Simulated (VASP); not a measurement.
Set up this calculation in VASP 6.6.1, as the native input.

```yaml
Task: relaxation of cell and atoms
Functional: PBE
Potentials_or_basis: VASP PAW PBE potentials, release 64 (Fe, Pb_d, O)
Cutoff: 600 eV
k_mesh: 5 × 5 × 5
Occupations: gaussian, width 0.2 eV
Spin: collinear spin, ferromagnetic start
Starting_moments: "[4.0, 4.0, 0.0, 0.0] μB"
Dipole_correction: no
Further_INCAR_settings: ALGO = Normal; EDIFF = 1e-07; IBRION = 2; EDIFFG = -0.08; NSW = 36; ISIF = 3
```

The structure of Fe2PbO lies in POSCAR:

```
Fe2PbO
1.0
    4.8235320300      0.0000000000      0.0000000000
   -2.4117660200      4.1773012800      0.0000000000
    0.0000000000      0.0000000000      3.8101094200
Fe Pb O
2 1 1
Direct
    0.3333333300      0.6666666700      0.5000000000
    0.6666666700      0.3333333300      0.5000000000
    0.0000000000      0.0000000000      0.0000000000
    0.0000000000      0.0000000000      0.5000000000
```

The cell was generated, and may not be a known phase.

These files were run (other wordings do the same):

INCAR

```
SYSTEM = Fe2PbO
  ALGO = Normal
  EDIFF = 1E-7
  EDIFFG = -0.08
  ENCUT = 600
  GGA = PE
  GGA_COMPAT = .False.
  IBRION = 2
  ISIF = 3
  ISMEAR = 0
  ISPIN = 2
  LASPH = .True.
  LCHARG = .False.
  LMAXMIX = 4
  LORBIT = 11
  LREAL = .False.
  LWAVE = .False.
  MAGMOM = 4 4 0 0
  NELM = 200
  NELMIN = 4
  NSW = 36
  PREC = Accurate
  SIGMA = 0.2
```

KPOINTS

```
k-points
0
Gamma
  5 5 5
  0 0 0
```

Potentials or basis: VASP PAW PBE potentials, release 64 (Fe, Pb_d, O).

Command:

```console
$ cat potpaw_PBE.64/Fe/POTCAR potpaw_PBE.64/Pb_d/POTCAR potpaw_PBE.64/O/POTCAR > POTCAR
$ mpirun -np 1 vasp_std > vasp.out
```

Results of the run:

```yaml
Relaxed_volume: 16.08 Å³/atom
Relaxed_cell: a = 3.798 Å, b = 3.798 Å, c = 5.147 Å, α = 90.00°, β = 90.00°, γ = 120.00°
Space_group_after_relaxing_to_0.1_Å: P6/mmm (No. 191)
Energy_gained_by_relaxing: 1025.9 meV/atom
Ionic_steps: 9
Pressure_after_relaxing: -0.1 GPa
Net_moment: 3.35 μB per cell
Site_moments: Fe +1.67; Pb -0.04; O +0.04 μB
Valence_electrons_inside_the_program's_atomic_spheres: Fe 7.25; Pb 11.85; O 4.92
```

Caveat: the volume moved by over 15 % at a fixed basis, so the end points are rough; the run started ferromagnetic, and an antiferromagnetic order may lie lower in energy.

Run time: 13 min on 1 thread of Oxide Virtual Turin-like Processor, on a shared host, peak memory 0.26 GiB.
